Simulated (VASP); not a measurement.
# BaF2 (Fm-3m) in VASP: phonons with r2SCAN

Aim: the phonons of BaF2 with r2SCAN.

All numbers are computed with VASP 6.6.1; they aren't measurements. Logs are shortened: lines on timing, memory, paths and dates and some standing lists are left out, and cuts for length are marked.

### Step 1. The cell of the first run

It takes space group Fm-3m (No. 225, cubic). The conventional cell has a = 6.193 Å, b = 6.193 Å, c = 6.193 Å, α = 90.00°, β = 90.00°, γ = 90.00°. Within 3.5 Å of Ba (site symmetry m-3m) lie 8 F at 2.68 Å. Within 3.5 Å of F (site symmetry -43m) lie 4 Ba at 2.68 Å and 6 F at 3.10 Å.

### Step 2. Phonons, r2SCAN

The input, INCAR:

```
  PREC = Accurate
  ENCUT = 660
  EDIFF = 1E-8
  ISMEAR = 0
  SIGMA = 0.01
  LREAL = F
  LASPH = T
  NELM = 120
  ALGO = Normal
  ISIF = 2
  LWAVE = F
  LCHARG = F
  METAGGA = R2SCAN
  LMIXTAU = T
  NBANDS = 19
  IBRION = 6
  NFREE = 2
  POTIM = 0.015
  NSW = 1
  GGA_COMPAT = F
```

The input, KPOINTS:

```
Automatic mesh
0
Gamma
  6 6 6
```

The input, POSCAR:

```
BaF2
1.0
    0.0000000000      3.0963000000      3.0963000000
    3.0963000000      0.0000000000      3.0963000000
    3.0963000000      3.0963000000      0.0000000000
Ba F
1 2
Direct
    0.0000000000      0.0000000000      0.0000000000
    0.2500000000      0.2500000000      0.2500000000
    0.7500000000      0.7500000000      0.7500000000
```

Potentials or basis: VASP PAW PBE potentials, release 64 (Ba_sv, F).

Command:

```console
cat potpaw_PBE.64/Ba_sv/POTCAR potpaw_PBE.64/F/POTCAR > POTCAR
mpirun -np 1 vasp_std > vasp.out
```

OUTCAR:

```text
PREC = Accurate
   ENCUT = 660
   EDIFF = 1E-8
   ISMEAR = 0
   LREAL = F
   LASPH = T
   NELM = 120
   ISIF = 2
   METAGGA = R2SCAN
   IBRION = 6
   NFREE = 2
   POTIM = 0.015
   NSW = 1

 ion  position               nearest neighbor table
   1  0.000  0.000  0.000-   2 2.68   3 2.68   3 2.68   3 2.68   3 2.68   2 2.68   2 2.68   2 2.68

   2  0.250  0.250  0.250-   1 2.68   1 2.68   1 2.68   1 2.68
   3  0.750  0.750  0.750-   1 2.68   1 2.68   1 2.68   1 2.68

  LATTYP: Found a face centered cubic cell.
 ALAT       =     6.1926000000

  Lattice vectors:

 A1 = (   0.0000000000,   3.0963000000,   3.0963000000)
 A2 = (   3.0963000000,   0.0000000000,   3.0963000000)
 A3 = (   3.0963000000,   3.0963000000,   0.0000000000)

Analysis of symmetry for initial positions (statically):
=====================================================================
 Subroutine PRICEL returns:
 Original cell was already a primitive cell.

 Routine SETGRP: Setting up the symmetry group for a
 face centered cubic supercell.

 Subroutine GETGRP returns: Found 48 space group operations
 (whereof 48 operations were pure point group operations)
 out of a pool of 48 trial point group operations.

The static configuration has the point symmetry O_h .

Analysis of symmetry for dynamics (positions and initial velocities):
=====================================================================
 Subroutine PRICEL returns:
 Original cell was already a primitive cell.

 Routine SETGRP: Setting up the symmetry group for a
 face centered cubic supercell.

 Subroutine GETGRP returns: Found 48 space group operations
 (whereof 48 operations were pure point group operations)
 out of a pool of 48 trial point group operations.

The dynamic configuration has the point symmetry O_h .

 Subroutine INISYM returns: Found 48 space group operations
 (whereof 48 operations are pure point group operations),
 and found     1 'primitive' translations

----------------------------------------------------------------------------------------

                                     Primitive cell

  volume of cell :      59.3689

  direct lattice vectors                    reciprocal lattice vectors
     0.000000000  3.096300000  3.096300000    -0.161483060  0.161483060  0.161483060
     3.096300000  0.000000000  3.096300000     0.161483060 -0.161483060  0.161483060
     3.096300000  3.096300000  0.000000000     0.161483060  0.161483060 -0.161483060

  length of vectors
     4.378829453  4.378829453  4.378829453     0.279696865  0.279696865  0.279696865

  position of ions in fractional coordinates (direct lattice)
     0.000000000  0.000000000  0.000000000
     0.250000000  0.250000000  0.250000000
     0.750000000  0.750000000  0.750000000

  ion indices of the primitive-cell ions
   primitive index   ion index
                 1           1
                 2           2
                 3           3

----------------------------------------------------------------------------------------

 KPOINTS: Automatic mesh

Automatic generation of k-mesh.
 Grid dimensions read from file:
 generate k-points for:    6    6    6

 Generating k-lattice:

  Cartesian coordinates                     Fractional coordinates (reciprocal lattice)
    -0.026913843  0.026913843  0.026913843     0.166666667  0.000000000  0.000000000
     0.026913843 -0.026913843  0.026913843     0.000000000  0.166666667  0.000000000
     0.026913843  0.026913843 -0.026913843     0.000000000  0.000000000  0.166666667

  Length of vectors
     0.046616144  0.046616144  0.046616144

  Shift w.r.t. Gamma in fractional coordinates (k-lattice)
     0.000000000  0.000000000  0.000000000

 Subroutine IBZKPT returns following result:
 ===========================================

 Found     16 irreducible k-points:

 Following reciprocal coordinates:
            Coordinates               Weight
  0.000000  0.000000  0.000000      1.000000
  0.166667  0.000000  0.000000      8.000000
  0.333333  0.000000  0.000000      8.000000
  0.500000  0.000000  0.000000      4.000000
  0.166667  0.166667  0.000000      6.000000
  0.333333  0.166667  0.000000     24.000000
[... 8 lines left out ...]
 -0.333333  0.333333  0.166667     24.000000
 -0.333333  0.500000  0.166667     12.000000
   k-points           NKPTS =     16   k-points in BZ     NKDIM =     16   number of bands    NBANDS=     19
   number of dos      NEDOS =    301   number of ions     NIONS =      3
   total plane-waves  NPLWV =  64000
   dimension x,y,z NGX =    40 NGY =   40 NGZ =   40
   dimension x,y,z NGXF=    80 NGYF=   80 NGZF=   80
   ions per type =               1   2
   NGX,Y,Z   is equivalent  to a cutoff of  15.19, 15.19, 15.19 a.u.
   NGXF,Y,Z  is equivalent  to a cutoff of  30.37, 30.37, 30.37 a.u.
 SYSTEM =  unknown system
   PREC   = accura    normal or accurate (medium, high low for compatibility)
   ISTART =      0    job   : 0-new  1-cont  2-samecut
   ICHARG =      2    charge: 1-file 2-atom 10-const
   ISPIN  =      1    spin polarized calculation?
   LNONCOLLINEAR =      F non collinear calculations
   LSORBIT =      F    spin-orbit coupling
   LASPH  =      T    aspherical Exc in radial PAW
   ENCUT  =  660.0 eV  48.51 Ry    6.96 a.u.   9.17  9.17  9.17*2*pi/ulx,y,z
   NELM   =    120;   NELMIN=  2; NELMDL= -5     # of ELM steps
   EDIFF  = 0.1E-07   stopping-criterion for ELM
   LREAL  =      F    real-space projection
   EDIFFG = 0.1E-06   stopping-criterion for IOM
   NSW    =     73    number of steps for IOM
   IBRION =      6    ionic relax: 0-MD 1-quasi-New 2-CG
   NFREE  =      2    steps in history (QN), initial steepest desc. (CG)
   ISIF   =      2    stress and relaxation
   ISYM   =      2    0-nonsym 1-usesym 2-fastsym
   POTIM  = 0.0150    time-step for ionic-motion
   TEBEG  =    0.0;   TEEND  =   0.0 temperature during run
   PSTRESS=    0.0 pullay stress
   NELECT =      24.0000    total number of electrons
   NUPDOWN=      -1.0000    fix difference up-down
   EMIN   =  10.00;   EMAX   =-10.00  energy-range for DOS
   EFERMI =   0.00;   METHOD = LEGACY
   ISMEAR =     0;   SIGMA  =   0.01  broadening in eV -4-tet -1-fermi 0-gaus
   EFERMI_NEDOS =   21; number of points for ismear=-14 and -15
   IALGO  =     38    algorithm
   IMIX   =      4    mixing-type and parameters
     AMIX     =   0.40;   BMIX     =  1.00
     AMIX_MAG =   1.60;   BMIX_MAG =  1.00
  volume/ion in A,a.u.               =      19.79       133.55
  Fermi-wavevector in a.u.,A,eV,Ry     =   1.210484  2.287482 19.936213  1.465270
  Thomas-Fermi vector in A             =   2.346029
   LORBIT       =      0    0 simple, 1 ext, 2 COOP (PROOUT), +10 PAW based schemes
   METAGGA = R2SCAN    functional components
   LHFCALC =     F    Hartree Fock is set to
   AEXX    =    0.0000 exact exchange contribution
   IVDW    =     0    specifies the selected vdW correction
   LEPSILON=     F    determine dielectric tensor
   LRPA    =     F    only Hartree local field effects (RPA)
 finite differences with symmetry
 non-spin polarized calculation
 Gauss-broadening in eV      SIGMA  =   0.01
  energy-cutoff  :      660.00
  volume of cell :       59.37
 maximum number of plane-waves:      2301
 NGX is ok and might be reduce to    40
   NGX = 19   NGY = 19   NGZ = 19

--------------------------------------- Ionic step        1  -------------------------------------------

 number of electron      24.0000002 magnetization

 Free energy of the ion-electron system (eV)
  ---------------------------------------------------
  ext. energy  EPLUGINS =         0.00000000
  ---------------------------------------------------
  free energy    TOTEN  =       -45.06696054 eV

  energy without entropy =      -45.06696054  energy(sigma->0) =      -45.06696054

------------------------ aborting loop because EDIFF is reached ----------------------------------------

  FORCE on cell =-STRESS in cart. coord.  units (eV):
  Direction    XX          YY          ZZ          XY          YZ          ZX
  --------------------------------------------------------------------------------------
  -------------------------------------------------------------------------------------
  Total        0.3579974      0.3579974      0.3579974      0.0000000      0.0000000      0.0000000
  in kB        9.6612065      9.6612065      9.6612065      0.0000000      0.0000000      0.0000000
  external PRESSURE =       9.6612065 kB  Pullay stress =       0.0000000 kB
[... 133 lines left out ...]
  energy  without entropy=      -45.0665873623  energy(sigma->0) =      -45.06658736

--------------------------------------- Ionic step        5  -------------------------------------------

 number of electron      24.0000001 magnetization

 Free energy of the ion-electron system (eV)
  ---------------------------------------------------
  ext. energy  EPLUGINS =         0.00000000
  ---------------------------------------------------
  free energy    TOTEN  =       -45.06658736 eV

  energy without entropy =      -45.06658736  energy(sigma->0) =      -45.06658736

 E-fermi :  -2.5450     XC(G=0):  -9.2600

 val. band max:       -2.5931710484   @ k =   0.0000  -0.1667   0.1667
 cond. band min:       4.7686337522   @ k =   0.0000   0.0000   0.0000
 fundamental gap:      7.3618048007
 Fermi energy:        -2.5450188316

 k-point     1 :       0.0000    0.0000    0.0000
  band No.  band energies     occupation
      1     -26.2116      2.00000
      2     -22.6721      2.00000
      3     -22.5312      2.00000
      4     -10.5525      2.00000
      5     -10.5510      2.00000
      6     -10.5498      2.00000
[... 11 lines left out ...]
     18       9.7382      0.00000
     19      13.6215      0.00000
[... 489 lines left out ...]
      3     -22.7671      2.00000
      4     -10.7896      2.00000
      5     -10.7796      2.00000
      6     -10.6325      2.00000
[... 11 lines left out ...]
     18      10.1875      0.00000
     19      12.2918      0.00000

 [... further k-points ...]

------------------------ aborting loop because EDIFF is reached ----------------------------------------

  FORCE on cell =-STRESS in cart. coord.  units (eV):
  Direction    XX          YY          ZZ          XY          YZ          ZX
  --------------------------------------------------------------------------------------
  -------------------------------------------------------------------------------------
  Total        0.3605233      0.3607408      0.3607408      0.0000000      0.0527273      0.0000000
  in kB        9.7293735      9.7352429      9.7352429      0.0000000      1.4229402      0.0000000
  external PRESSURE =       9.7332864 kB  Pullay stress =       0.0000000 kB
[... 18 lines left out ...]
  FREE ENERGIE OF THE ION-ELECTRON SYSTEM (eV)
  ---------------------------------------------------
  free  energy   TOTEN  =       -45.0665873625 eV

  energy  without entropy=      -45.0665873625  energy(sigma->0) =      -45.06658736

 INTERNAL STRAIN TENSORS FROM DISPLACED ATOMS
 ============================================

 INTERNAL STRAIN TENSOR FOR ION    1 for displacements in x,y,z  (eV/Angst):
          X           Y           Z          XY          YZ          ZX
  --------------------------------------------------------------------------------
  x     0.00000     0.00000     0.00000     0.00000     0.00000     0.00000
  y     0.00000     0.00000     0.00000     0.00000     0.00000     0.00000
  z     0.00000     0.00000     0.00000     0.00000     0.00000     0.00000

 INTERNAL STRAIN TENSOR FOR ION    3 for displacements in x,y,z  (eV/Angst):
          X           Y           Z          XY          YZ          ZX
  --------------------------------------------------------------------------------
  x     0.00000    -0.00000    -0.00000     0.00000     3.51456     0.00000
  y     0.00000     0.00000     0.00000     0.00000     0.00000     3.51456
  z     0.00000     0.00000     0.00000     3.51456    -0.00000     0.00000

 Eigenvectors and eigenvalues of the dynamical matrix
 ----------------------------------------------------

   1 f  =    7.622663 THz    47.894604 2PiTHz  254.264670 cm-1    31.524787 meV
             X         Y         Z           dx          dy          dz
      0.000000  0.000000  0.000000     0.000000    0.000000    0.000000
      1.548150  1.548150  1.548150     0.311844    0.634628   -0.000000
      4.644450  4.644450  4.644450    -0.311844   -0.634628    0.000000

   2 f  =    7.622663 THz    47.894604 2PiTHz  254.264670 cm-1    31.524787 meV
             X         Y         Z           dx          dy          dz
      0.000000  0.000000  0.000000    -0.000000   -0.000000    0.000000
      1.548150  1.548150  1.548150    -0.000000   -0.000000   -0.707107
      4.644450  4.644450  4.644450     0.000000    0.000000    0.707107
[... 37 lines left out ...]
   9 f/i=    0.010536 THz     0.066199 2PiTHz    0.351438 cm-1     0.043573 meV
             X         Y         Z           dx          dy          dz
      0.000000  0.000000  0.000000     0.095875    0.182374   -0.861558
      1.548150  1.548150  1.548150     0.035507    0.067542   -0.319077
      4.644450  4.644450  4.644450     0.035507    0.067542   -0.319077

 ELASTIC MODULI CONTR FROM IONIC RELAXATION (kBar)
 Direction    XX          YY          ZZ          XY          YZ          ZX
 --------------------------------------------------------------------------------
 XX          -0.0000      0.0000     -0.0000      0.0000     -0.0000     -0.0000
 YY           0.0000     -0.0000     -0.0000      0.0000      0.0000      0.0000
 ZZ          -0.0000     -0.0000     -0.0000      0.0000      0.0000     -0.0000
 XY           0.0000      0.0000      0.0000   -147.6062     -0.0000      0.0000
 YZ          -0.0000      0.0000      0.0000     -0.0000   -147.6062     -0.0000
 ZX          -0.0000      0.0000     -0.0000      0.0000     -0.0000   -147.6062
 --------------------------------------------------------------------------------
```

It took 28 min on 1 thread of Oxide Virtual Turin-like, shared host; peak memory 0.29 GiB.

Results:

```
Highest phonon frequency at Γ, LO-TO splitting left out : 254 cm⁻¹
```

Phonon frequencies in cm⁻¹ (negative: imaginary):
```
              q point                    frequencies
(0.000, 0.000, 0.000)  0 0 0 199 199 199 254 254 254
```

Caveat: the PAW data sets were made with another functional, which shifts forces and pressure a little; spin-orbit coupling is left out, which moves the levels of the heavy elements.
